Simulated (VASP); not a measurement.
# Sc in VASP: settings compared

Aim: see how the results for Sc move with the level of theory and the settings. Levels: PBEsol, r2SCAN, PBEsol+D4. Tasks: single point, relaxation of cell and atoms.

Everything below comes from runs of VASP 6.6.1. Logs are shortened: lines on timing, memory, paths and dates and some standing lists are left out, and cuts for length are marked.

## Step 1: The cell of the first run

It takes space group Fm-3m (No. 225, cubic). The conventional cell has a = 4.459 Å, b = 4.459 Å, c = 4.459 Å, α = 90.00°, β = 90.00°, γ = 90.00°. Sc (site symmetry m-3m) has 12 Sc at 3.15 Å within 4.1 Å.

This isn't the form of Sc at room conditions, which is hcp.

## Step 2: Single point, PBEsol, collinear spin, zero start (22.16 Å³/atom)

Input file INCAR:

```
PREC = Accurate ; ENCUT = 500
EDIFF = 1E-6 ; ISMEAR = -1
SIGMA = 0.05 ; LREAL = False
LASPH = True ; NELM = 200
ALGO = Normal ; ISIF = 2
LWAVE = False ; LCHARG = False
ISPIN = 2 ; MAGMOM = 0
LORBIT = 11 ; NUPDOWN = 0.0
LMAXMIX = 4 ; GGA = PS
NBANDS = 16 ; GGA_COMPAT = False
```

Input file KPOINTS:

```
regular mesh
0
Gamma
  10 10 10
```

Input file POSCAR:

```
Sc
1.0
    3.1529265091      0.0000000000      0.0000000000
    1.5764632546      2.7305144531      0.0000000000
    1.5764632546      0.9101714844      2.5743537146
Sc
1
Direct
    0.0000000000      0.0000000000      0.0000000000
```

Potentials or basis: VASP PAW PBE potentials, release 64 (Sc_sv).

On the command line:

```bash
$ cat potpaw_PBE.64/Sc_sv/POTCAR > POTCAR
$ mpirun -np 1 vasp_std > vasp.out
```

OUTCAR:

```text
PREC = Accurate
   ENCUT = 500
   EDIFF = 1E-6
   ISMEAR = -1
   LREAL = False
   LASPH = True
   NELM = 200
   ISIF = 2
   ISPIN = 2
   LORBIT = 11
   NUPDOWN = 0.0
   GGA = PS

 ion  position               nearest neighbor table
   1  0.000  0.000  0.000-

  LATTYP: Found a face centered cubic cell.
 ALAT       =     4.4589114303

  Lattice vectors:

 A1 = (   3.1529265091,   0.0000000000,   0.0000000000)
 A2 = (   1.5764632546,   2.7305144531,   0.0000000000)
 A3 = (   1.5764632546,   0.9101714844,   2.5743537146)

Analysis of symmetry for initial positions (statically):
=====================================================================
 Subroutine PRICEL returns:
 Original cell was already a primitive cell.

 Routine SETGRP: Setting up the symmetry group for a
 face centered cubic supercell.

 Subroutine GETGRP returns: Found 48 space group operations
 (whereof 48 operations were pure point group operations)
 out of a pool of 48 trial point group operations.

The static configuration has the point symmetry O_h .

Analysis of symmetry for dynamics (positions and initial velocities):
=====================================================================
 Subroutine PRICEL returns:
 Original cell was already a primitive cell.

 Routine SETGRP: Setting up the symmetry group for a
 face centered cubic supercell.

 Subroutine GETGRP returns: Found 48 space group operations
 (whereof 48 operations were pure point group operations)
 out of a pool of 48 trial point group operations.

The dynamic configuration has the point symmetry O_h .

Analysis of structural, dynamic, and magnetic symmetry:
=====================================================================
 Subroutine PRICEL returns:
 Original cell was already a primitive cell.

 Routine SETGRP: Setting up the symmetry group for a
 face centered cubic supercell.

 Subroutine GETGRP returns: Found 48 space group operations
 (whereof 48 operations were pure point group operations)
 out of a pool of 48 trial point group operations.

The overall configuration has the point symmetry O_h .

 Subroutine INISYM returns: Found 48 space group operations
 (whereof 48 operations are pure point group operations),
 and found     1 'primitive' translations

----------------------------------------------------------------------------------------

                                     Primitive cell

  volume of cell :      22.1629

  direct lattice vectors                    reciprocal lattice vectors
     3.152926509  0.000000000  0.000000000     0.317165655 -0.183115676 -0.129482336
     1.576463255  2.730514453  0.000000000     0.000000000  0.366231352 -0.129482336
     1.576463255  0.910171484  2.574353715     0.000000000  0.000000000  0.388447009

  length of vectors
     3.152926509  3.152926509  3.152926509     0.388447009  0.388447009  0.388447009

  position of ions in fractional coordinates (direct lattice)
     0.000000000  0.000000000  0.000000000

  ion indices of the primitive-cell ions
   primitive index   ion index
                 1           1

----------------------------------------------------------------------------------------

 KPOINTS: regular mesh

Automatic generation of k-mesh.
 Grid dimensions read from file:
 generate k-points for:   10   10   10

 Generating k-lattice:

  Cartesian coordinates                     Fractional coordinates (reciprocal lattice)
     0.031716565 -0.018311568 -0.012948234     0.100000000  0.000000000  0.000000000
     0.000000000  0.036623135 -0.012948234     0.000000000  0.100000000  0.000000000
     0.000000000  0.000000000  0.038844701     0.000000000  0.000000000  0.100000000

  Length of vectors
     0.038844701  0.038844701  0.038844701

  Shift w.r.t. Gamma in fractional coordinates (k-lattice)
     0.000000000  0.000000000  0.000000000

 Subroutine IBZKPT returns following result:
 ===========================================

 Found     47 irreducible k-points:

 Following reciprocal coordinates:
            Coordinates               Weight
  0.000000  0.000000  0.000000      1.000000
  0.100000 -0.000000 -0.000000      8.000000
  0.200000 -0.000000 -0.000000      8.000000
  0.300000  0.000000  0.000000      8.000000
  0.400000 -0.000000 -0.000000      8.000000
  0.500000  0.000000 -0.000000      4.000000
[... 16 lines left out ...]
  0.300000  0.300000 -0.000000      6.000000
  0.400000  0.300000 -0.000000     24.000000
 [... further k-points ...]
   k-points           NKPTS =     47   k-points in BZ     NKDIM =     47   number of bands    NBANDS=     16
   number of dos      NEDOS =    301   number of ions     NIONS =      1
   total plane-waves  NPLWV =  13824
   dimension x,y,z NGX =    24 NGY =   24 NGZ =   24
   dimension x,y,z NGXF=    48 NGYF=   48 NGZF=   48
   ions per type =               1
   NGX,Y,Z   is equivalent  to a cutoff of  12.65, 12.65, 12.65 a.u.
   NGXF,Y,Z  is equivalent  to a cutoff of  25.31, 25.31, 25.31 a.u.
 SYSTEM =  unknown system
   PREC   = accura    normal or accurate (medium, high low for compatibility)
   ISTART =      0    job   : 0-new  1-cont  2-samecut
   ICHARG =      2    charge: 1-file 2-atom 10-const
   ISPIN  =      2    spin polarized calculation?
   LNONCOLLINEAR =      F non collinear calculations
   LSORBIT =      F    spin-orbit coupling
   LASPH  =      T    aspherical Exc in radial PAW
   ENCUT  =  500.0 eV  36.75 Ry    6.06 a.u.   5.75  5.75  5.75*2*pi/ulx,y,z
   NELM   =    200;   NELMIN=  2; NELMDL= -5     # of ELM steps
   EDIFF  = 0.1E-05   stopping-criterion for ELM
   LREAL  =      F    real-space projection
   EDIFFG = 0.1E-04   stopping-criterion for IOM
   NSW    =      0    number of steps for IOM
   IBRION =     -1    ionic relax: 0-MD 1-quasi-New 2-CG
   NFREE  =      0    steps in history (QN), initial steepest desc. (CG)
   ISIF   =      2    stress and relaxation
   ISYM   =      2    0-nonsym 1-usesym 2-fastsym
   POTIM  = 0.5000    time-step for ionic-motion
   TEBEG  =    0.0;   TEEND  =   0.0 temperature during run
   PSTRESS=    0.0 pullay stress
   NELECT =      11.0000    total number of electrons
   NUPDOWN=       0.0000    fix difference up-down
   EMIN   =  10.00;   EMAX   =-10.00  energy-range for DOS
   EFERMI =   0.00;   METHOD = LEGACY
   ISMEAR =    -1;   SIGMA  =   0.05  broadening in eV -4-tet -1-fermi 0-gaus
   EFERMI_NEDOS =   21; number of points for ismear=-14 and -15
   IALGO  =     38    algorithm
   IMIX   =      4    mixing-type and parameters
     AMIX     =   0.40;   BMIX     =  1.00
     AMIX_MAG =   1.60;   BMIX_MAG =  1.00
  volume/ion in A,a.u.               =      22.16       149.56
  Fermi-wavevector in a.u.,A,eV,Ry     =   1.296175  2.449415 22.858725  1.680069
  Thomas-Fermi vector in A             =   2.427648
   LORBIT       =     11    0 simple, 1 ext, 2 COOP (PROOUT), +10 PAW based schemes
   GGA     = PS    functional components
   LHFCALC =     F    Hartree Fock is set to
   AEXX    =    0.0000 exact exchange contribution
   IVDW    =     0    specifies the selected vdW correction
   LEPSILON=     F    determine dielectric tensor
   LRPA    =     F    only Hartree local field effects (RPA)
 spin polarized calculation
  energy-cutoff  :      500.00
  volume of cell :       22.16
 maximum number of plane-waves:       588
   NGX = 11   NGY = 11   NGZ = 11

 number of electron      11.0000004 magnetization       0.0000000

 number of electron      11.0000004 magnetization      -0.0000000

 Free energy of the ion-electron system (eV)
  ---------------------------------------------------
  ext. energy  EPLUGINS =         0.00000000
  ---------------------------------------------------
  free energy    TOTEN  =        -6.54795930 eV

  energy without entropy =       -6.53237048  energy(sigma->0) =       -6.54016489

 E-fermi :   4.2665     XC(G=0): -10.4300

 val. band max:        4.2568298452   @ k =  -0.3000   0.4000   0.2000
 cond. band min:       4.2809727730   @ k =   0.4000   0.3000   0.1000
 fundamental gap:      0.0241429279
 Fermi energy:         4.2665082084

 spin component 1

 k-point     1 :       0.0000    0.0000    0.0000
  band No.  band energies     occupation
      1     -44.6654      1.00000
      2     -23.0939      1.00000
      3     -23.0939      1.00000
      4     -23.0939      1.00000
      5      -1.1085      1.00000
      6       5.9976      0.00000
[... 8 lines left out ...]
     15      24.2002      0.00000
     16      25.7974      0.00000

 k-point     2 :       0.1000   -0.0000   -0.0000
  band No.  band energies     occupation
      1     -44.6564      1.00000
      2     -23.1510      1.00000
      3     -23.1010      1.00000
      4     -23.1010      1.00000
      5      -0.8301      1.00000
      6       5.7873      0.00000
[... 8 lines left out ...]
     15      24.5792      0.00000
     16      25.6417      0.00000

 k-point     3 :       0.2000   -0.0000   -0.0000
  band No.  band energies     occupation
      1     -44.6326      1.00000
      2     -23.2979      1.00000
      3     -23.1195      1.00000
      4     -23.1195      1.00000
      5      -0.0530      1.00000
      6       5.3077      0.00000
[... 8 lines left out ...]
     15      23.8826      0.00000
     16      24.8724      0.00000
[... 362 lines left out ...]
 k-point    23 :       0.3000    0.3000   -0.0000
  band No.  band energies     occupation
      1     -44.5827      1.00000
      2     -23.4558      1.00000
      3     -23.2263      1.00000
      4     -23.2263      1.00000
      5       1.5792      1.00000
      6       4.2007      0.78850
[... 8 lines left out ...]
     15      21.4901      0.00000
     16      28.6763      0.00000

 k-point    24 :       0.4000    0.3000   -0.0000
  band No.  band energies     occupation
      1     -44.5638      1.00000
      2     -23.5300      1.00000
      3     -23.2671      1.00000
      4     -23.2486      1.00000
      5       2.2389      1.00000
      6       3.9531      0.99811
[... 8 lines left out ...]
     15      21.9862      0.00000
     16      28.7497      0.00000

 [... further k-points ...]

 spin component 2

 k-point     1 :       0.0000    0.0000    0.0000
  band No.  band energies     occupation
      1     -44.6654      1.00000
      2     -23.0939      1.00000
      3     -23.0939      1.00000
      4     -23.0939      1.00000
      5      -1.1085      1.00000
      6       5.9976      0.00000
[... 8 lines left out ...]
     15      24.2003      0.00000
     16      25.7973      0.00000

 k-point     2 :       0.1000   -0.0000   -0.0000
  band No.  band energies     occupation
      1     -44.6564      1.00000
      2     -23.1510      1.00000
      3     -23.1010      1.00000
      4     -23.1010      1.00000
      5      -0.8301      1.00000
      6       5.7873      0.00000
[... 8 lines left out ...]
     15      24.5792      0.00000
     16      25.6417      0.00000

 k-point     3 :       0.2000   -0.0000   -0.0000
  band No.  band energies     occupation
      1     -44.6326      1.00000
      2     -23.2979      1.00000
      3     -23.1195      1.00000
      4     -23.1195      1.00000
      5      -0.0530      1.00000
      6       5.3077      0.00000
[... 8 lines left out ...]
     15      23.8826      0.00000
     16      24.8724      0.00000
[... 362 lines left out ...]
 k-point    23 :       0.3000    0.3000   -0.0000
  band No.  band energies     occupation
      1     -44.5827      1.00000
      2     -23.4558      1.00000
      3     -23.2263      1.00000
      4     -23.2263      1.00000
      5       1.5791      1.00000
      6       4.2007      0.78849
[... 8 lines left out ...]
     15      21.4901      0.00000
     16      28.6763      0.00000

 k-point    24 :       0.4000    0.3000   -0.0000
  band No.  band energies     occupation
      1     -44.5638      1.00000
      2     -23.5300      1.00000
      3     -23.2671      1.00000
      4     -23.2486      1.00000
      5       2.2389      1.00000
      6       3.9531      0.99811
[... 8 lines left out ...]
     15      21.9862      0.00000
     16      28.7497      0.00000

 [... further k-points ...]

------------------------ aborting loop because EDIFF is reached ----------------------------------------

  FORCE on cell =-STRESS in cart. coord.  units (eV):
  Direction    XX          YY          ZZ          XY          YZ          ZX
  --------------------------------------------------------------------------------------
  -------------------------------------------------------------------------------------
  Total        0.5248173      0.5248173      0.5248173      0.0000000      0.0000000      0.0000000
  in kB       37.9395537     37.9395537     37.9395537      0.0000000      0.0000000      0.0000000
  external PRESSURE =      37.9395537 kB  Pullay stress =       0.0000000 kB

 VOLUME and BASIS-vectors are now :
 -----------------------------------------------------------------------------
  energy-cutoff  :      500.00
  volume of cell :       22.16
      direct lattice vectors                 reciprocal lattice vectors
     3.152926509  0.000000000  0.000000000     0.317165655 -0.183115676 -0.129482336
     1.576463255  2.730514453  0.000000000     0.000000000  0.366231352 -0.129482336
     1.576463255  0.910171484  2.574353715     0.000000000  0.000000000  0.388447009

 POSITION                                       TOTAL-FORCE (eV/Angst)
 -----------------------------------------------------------------------------------
      0.00000      0.00000      0.00000         0.000000     -0.000000      0.000000
 -----------------------------------------------------------------------------------
    total drift:                               -0.000000     -0.000000      0.000000

  FREE ENERGIE OF THE ION-ELECTRON SYSTEM (eV)
  ---------------------------------------------------
  free  energy   TOTEN  =        -6.5479592972 eV

  energy  without entropy=       -6.5323704754  energy(sigma->0) =       -6.54016489

 total charge

# of ion       s       p       d       tot
------------------------------------------
    1        2.299   6.110   1.100   9.510

 magnetization (x)

# of ion       s       p       d       tot
------------------------------------------
    1       -0.000   0.000   0.000   0.000
```

It took 27 s on 1 thread of Intel Xeon 8259CL, shared host; peak memory 0.16 GiB.

What came out:

```yaml
Free_energy: -6.5480 eV
Pressure: 3.8 GPa
Net_moment: 0.00 μB per cell
Valence_electrons_inside_the_program's_atomic_spheres: Sc 9.51
```

Caveat: the cell stands under pressure; the PAW data sets were made with another functional, which shifts forces and pressure a little; the total moment is fixed, so each spin has its own Fermi level.

(Part 1 of 2 ends here.)
